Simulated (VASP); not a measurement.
# Ga in VASP: single point with PBE

Aim: the single point of Ga with PBE.

Program: VASP 6.6.1. These are calculated values, not measurements. Logs are shortened: lines on timing, memory, paths and dates and some standing lists are left out, and cuts for length are marked.

**1. The cell of the first run**

The cell holds a slab with vacuum, 4 atoms: a = 2.828 Å, b = 3.385 Å, c = 15.680 Å, α = 90.00°, β = 90.00°, γ = 86.82°.

**2. Single point, PBE**

The input, INCAR:

```
PREC = Accurate ; ENCUT = 400
EDIFF = 1E-6 ; ISMEAR = -1
SIGMA = 0.1 ; LREAL = False
LASPH = True ; NELM = 120
ALGO = Normal ; ISIF = 2
LWAVE = False ; LCHARG = True
GGA = PE ; LELF = True
LVHAR = True ; NBANDS = 34
GGA_COMPAT = False ; NELMDL = -8
```

The input, KPOINTS:

```
regular mesh
0
Gamma
  5 4 1
```

The input, POSCAR:

```
Ga
1.0
   -2.8276440000      0.0000000000      0.0000000000
   -0.1877770000      3.3801760000      0.0000000000
    0.0000000000      0.0000000000    -15.6798870000
Ga
4
Direct
    0.5234759350      0.2187510354      0.8123254970
    0.0550472484      0.2020427339      0.5552684787
    0.0472269045      0.7090278731      0.9356343576
    0.5202805694      0.7428799565      0.6785874158
```

Potentials or basis: VASP PAW PBE potentials, release 64 (Ga_d).

Launch:

```console
$ cat potpaw_PBE.64/Ga_d/POTCAR > POTCAR
$ mpirun -np 1 vasp_std > vasp.out
```

OUTCAR:

```text
PREC = Accurate
   ENCUT = 400
   EDIFF = 1E-6
   ISMEAR = -1
   LREAL = False
   LASPH = True
   NELM = 120
   ISIF = 2
   GGA = PE
   NELMDL = -8

 ion  position               nearest neighbor table
   1  0.523  0.219  0.812-   4 2.64   4 2.75   3 2.84
   2  0.055  0.202  0.555-   4 2.77
   3  0.047  0.709  0.936-   1 2.84
   4  0.520  0.743  0.679-   1 2.64   1 2.75   2 2.77

  LATTYP: Found a simple monoclinic cell.
 ALAT       =     2.8276440000
 B/A-ratio  =     5.5452125515
 C/A-ratio  =     1.1972467951
 COS(beta)  =    -0.0554669112

  Lattice vectors:

 A1 = (  -2.8276440000,   0.0000000000,   0.0000000000)
 A2 = (   0.0000000000,   0.0000000000, -15.6798870000)
 A3 = (   0.1877770000,  -3.3801760000,   0.0000000000)

Analysis of symmetry for initial positions (statically):
=====================================================================
 Subroutine PRICEL returns:
 Original cell was already a primitive cell.

 Routine SETGRP: Setting up the symmetry group for a
 simple monoclinic supercell.

 Subroutine GETGRP returns: Found  1 space group operations
 (whereof  1 operations were pure point group operations)
 out of a pool of  4 trial point group operations.

The static configuration has the point symmetry C_1 .

Analysis of symmetry for dynamics (positions and initial velocities):
=====================================================================
 Subroutine PRICEL returns:
 Original cell was already a primitive cell.

 Routine SETGRP: Setting up the symmetry group for a
 simple monoclinic supercell.

 Subroutine GETGRP returns: Found  1 space group operations
 (whereof  1 operations were pure point group operations)
 out of a pool of  4 trial point group operations.

The dynamic configuration has the point symmetry C_1 .

 Subroutine INISYM returns: Found  1 space group operations
 (whereof  1 operations are pure point group operations),
 and found     1 'primitive' translations

----------------------------------------------------------------------------------------

                                     Primitive cell

  volume of cell :     149.8673

  direct lattice vectors                    reciprocal lattice vectors
    -2.827644000  0.000000000  0.000000000    -0.353651308 -0.019646191  0.000000000
    -0.187777000  3.380176000  0.000000000     0.000000000  0.295842583  0.000000000
     0.000000000  0.000000000-15.679887000     0.000000000  0.000000000 -0.063775970

  length of vectors
     2.827644000  3.385387717 15.679887000     0.354196585  0.295842583  0.063775970

  position of ions in fractional coordinates (direct lattice)
     0.523475935  0.218751035  0.812325497
     0.055047248  0.202042734  0.555268479
     0.047226905  0.709027873  0.935634358
     0.520280569  0.742879956  0.678587416

  ion indices of the primitive-cell ions
   primitive index   ion index
                 1           1
                 2           2
                 3           3
                 4           4

----------------------------------------------------------------------------------------

 KPOINTS: regular mesh

Automatic generation of k-mesh.
 Grid dimensions read from file:
 generate k-points for:    5    4    1

 Generating k-lattice:

  Cartesian coordinates                     Fractional coordinates (reciprocal lattice)
    -0.070730262 -0.003929238  0.000000000     0.200000000  0.000000000  0.000000000
     0.000000000  0.073960646  0.000000000     0.000000000  0.250000000  0.000000000
     0.000000000  0.000000000 -0.063775970     0.000000000  0.000000000  1.000000000

  Length of vectors
     0.070839317  0.073960646  0.063775970

  Shift w.r.t. Gamma in fractional coordinates (k-lattice)
     0.000000000  0.000000000  0.000000000

 Subroutine IBZKPT returns following result:
 ===========================================

 Found     11 irreducible k-points:

 Following reciprocal coordinates:
            Coordinates               Weight
  0.000000  0.000000  0.000000      1.000000
  0.200000 -0.000000  0.000000      2.000000
  0.400000 -0.000000  0.000000      2.000000
  0.000000  0.250000  0.000000      2.000000
  0.200000  0.250000  0.000000      2.000000
  0.400000  0.250000  0.000000      2.000000
 -0.400000  0.250000  0.000000      2.000000
 -0.200000  0.250000  0.000000      2.000000
  0.000000  0.500000  0.000000      1.000000
  0.200000  0.500000  0.000000      2.000000
  0.400000  0.500000  0.000000      2.000000
   k-points           NKPTS =     11   k-points in BZ     NKDIM =     11   number of bands    NBANDS=     34
   number of dos      NEDOS =    301   number of ions     NIONS =      4
   total plane-waves  NPLWV =  46656
   dimension x,y,z NGX =    18 NGY =   24 NGZ =  108
   dimension x,y,z NGXF=    36 NGYF=   48 NGZF=  216
   ions per type =               4
   NGX,Y,Z   is equivalent  to a cutoff of  10.58, 11.79, 11.45 a.u.
   NGXF,Y,Z  is equivalent  to a cutoff of  21.17, 23.57, 22.90 a.u.
 SYSTEM =  unknown system
   PREC   = accura    normal or accurate (medium, high low for compatibility)
   ISTART =      0    job   : 0-new  1-cont  2-samecut
   ICHARG =      2    charge: 1-file 2-atom 10-const
   ISPIN  =      1    spin polarized calculation?
   LNONCOLLINEAR =      F non collinear calculations
   LSORBIT =      F    spin-orbit coupling
   LASPH  =      T    aspherical Exc in radial PAW
   ENCUT  =  400.0 eV  29.40 Ry    5.42 a.u.   4.61  5.52 25.57*2*pi/ulx,y,z
   NELM   =    120;   NELMIN=  2; NELMDL= -8     # of ELM steps
   EDIFF  = 0.1E-05   stopping-criterion for ELM
   LREAL  =      F    real-space projection
   EDIFFG = 0.1E-04   stopping-criterion for IOM
   NSW    =      0    number of steps for IOM
   IBRION =     -1    ionic relax: 0-MD 1-quasi-New 2-CG
   NFREE  =      0    steps in history (QN), initial steepest desc. (CG)
   ISIF   =      2    stress and relaxation
   ISYM   =      2    0-nonsym 1-usesym 2-fastsym
   POTIM  = 0.5000    time-step for ionic-motion
   TEBEG  =    0.0;   TEEND  =   0.0 temperature during run
   PSTRESS=    0.0 pullay stress
   NELECT =      52.0000    total number of electrons
   NUPDOWN=      -1.0000    fix difference up-down
   EMIN   =  10.00;   EMAX   =-10.00  energy-range for DOS
   EFERMI =   0.00;   METHOD = LEGACY
   ISMEAR =    -1;   SIGMA  =   0.10  broadening in eV -4-tet -1-fermi 0-gaus
   EFERMI_NEDOS =   21; number of points for ismear=-14 and -15
   IALGO  =     38    algorithm
   IMIX   =      4    mixing-type and parameters
     AMIX     =   0.40;   BMIX     =  1.00
     AMIX_MAG =   1.60;   BMIX_MAG =  1.00
  volume/ion in A,a.u.               =      37.47       252.84
  Fermi-wavevector in a.u.,A,eV,Ry     =   1.150377  2.173898 18.005513  1.323368
  Thomas-Fermi vector in A             =   2.287041
   LORBIT       =      0    0 simple, 1 ext, 2 COOP (PROOUT), +10 PAW based schemes
   GGA     = PE    functional components
   LHFCALC =     F    Hartree Fock is set to
   AEXX    =    0.0000 exact exchange contribution
   IVDW    =     0    specifies the selected vdW correction
   LEPSILON=     F    determine dielectric tensor
   LRPA    =     F    only Hartree local field effects (RPA)
 non-spin polarized calculation
  energy-cutoff  :      400.00
  volume of cell :      149.87
 maximum number of plane-waves:      2738
   NGX =  9   NGY = 11   NGZ = 51

 number of electron      52.0000026 magnetization

 Free energy of the ion-electron system (eV)
  ---------------------------------------------------
  ext. energy  EPLUGINS =         0.00000000
  ---------------------------------------------------
  free energy    TOTEN  =       -11.00865992 eV

  energy without entropy =      -10.95702419  energy(sigma->0) =      -10.98284205

 E-fermi :   0.6338     XC(G=0):  -6.6465

 val. band max:        0.5268441140   @ k =   0.0000   0.5000   0.0000
 cond. band min:       0.6654132492   @ k =   0.0000   0.2500   0.0000
 fundamental gap:      0.1385691353
 Fermi energy:         0.6337968301

 k-point     1 :       0.0000    0.0000    0.0000
  band No.  band energies     occupation
      1     -14.3223      2.00000
      2     -14.2906      2.00000
      3     -14.2677      2.00000
      4     -14.2394      2.00000
      5     -14.2250      2.00000
      6     -14.1667      2.00000
[... 26 lines left out ...]
     33       7.2419      0.00000
     34       8.0325      0.00000

 k-point     2 :       0.2000   -0.0000    0.0000
  band No.  band energies     occupation
      1     -14.2584      2.00000
      2     -14.2253      2.00000
      3     -14.2221      2.00000
      4     -14.1778      2.00000
      5     -14.1579      2.00000
      6     -14.1446      2.00000
[... 26 lines left out ...]
     33       6.5792      0.00000
     34       6.8877      0.00000

 k-point     3 :       0.4000   -0.0000    0.0000
  band No.  band energies     occupation
      1     -14.2532      2.00000
      2     -14.2063      2.00000
      3     -14.1973      2.00000
      4     -14.1791      2.00000
      5     -14.1775      2.00000
      6     -14.1558      2.00000
[... 26 lines left out ...]
     33       7.1459      0.00000
     34       7.2801      0.00000
[... 223 lines left out ...]
 k-point    10 :       0.2000    0.5000    0.0000
  band No.  band energies     occupation
      1     -14.2372      2.00000
      2     -14.2202      2.00000
      3     -14.1777      2.00000
      4     -14.1684      2.00000
      5     -14.1572      2.00000
      6     -14.1501      2.00000
[... 26 lines left out ...]
     33       6.7721      0.00000
     34       7.2176      0.00000

 k-point    11 :       0.4000    0.5000    0.0000
  band No.  band energies     occupation
      1     -14.2609      2.00000
      2     -14.2521      2.00000
      3     -14.2346      2.00000
      4     -14.2283      2.00000
      5     -14.1876      2.00000
      6     -14.1823      2.00000
[... 26 lines left out ...]
     33       4.3889      0.00000
     34       4.5772      0.00000

------------------------ aborting loop because EDIFF is reached ----------------------------------------

  FORCE on cell =-STRESS in cart. coord.  units (eV):
  Direction    XX          YY          ZZ          XY          YZ          ZX
  --------------------------------------------------------------------------------------
  -------------------------------------------------------------------------------------
  Total       -2.4432693     -0.4207622     -0.3831089      0.3066034     -0.0003737      0.0861204
  in kB      -26.1201067     -4.4982165     -4.0956779      3.2777859     -0.0039952      0.9206823
  external PRESSURE =     -11.5713337 kB  Pullay stress =       0.0000000 kB

 VOLUME and BASIS-vectors are now :
 -----------------------------------------------------------------------------
  energy-cutoff  :      400.00
  volume of cell :      149.87
      direct lattice vectors                 reciprocal lattice vectors
    -2.827644000  0.000000000  0.000000000    -0.353651308 -0.019646191  0.000000000
    -0.187777000  3.380176000  0.000000000     0.000000000  0.295842583  0.000000000
     0.000000000  0.000000000-15.679887000     0.000000000  0.000000000 -0.063775970

 POSITION                                       TOTAL-FORCE (eV/Angst)
 -----------------------------------------------------------------------------------
     -1.52128      0.73942    -12.73717        -0.026394      0.103285     -0.354489
     -0.19359      0.68294     -8.70655         0.056200      0.139652     -0.124156
     -0.26668      2.39664    -14.67064         0.018343      0.014051      0.162764
     -1.61066      2.51106    -10.64017        -0.048148     -0.256987      0.315881
 -----------------------------------------------------------------------------------
    total drift:                               -0.002299     -0.001915     -0.000317

  FREE ENERGIE OF THE ION-ELECTRON SYSTEM (eV)
  ---------------------------------------------------
  free  energy   TOTEN  =       -11.0086599169 eV

  energy  without entropy=      -10.9570241930  energy(sigma->0) =      -10.98284205
```

It took 74 s on 1 thread of Intel Xeon 8481C, shared host; peak memory 0.2 GiB.

Results:

- Free energy: -11.0087 eV
- Largest force: 0.410 eV/Å
- Band gap on the k mesh: zero (bands 26 and 27 overlap by 2.52 eV)

Forces in eV/Å, atoms in the order of the input:
```
Ga  -0.026  0.103 -0.354
Ga   0.056  0.140 -0.124
Ga   0.018  0.014  0.163
Ga  -0.048 -0.257  0.316
```

Caveat: the k points lie up to 0.46 Å⁻¹ apart, too coarse for converged energies and pressures of a metal; there is no dipole correction, which matters where the two faces differ.

The gap in the log of VASP goes by the Fermi energy; the results here count the filled bands.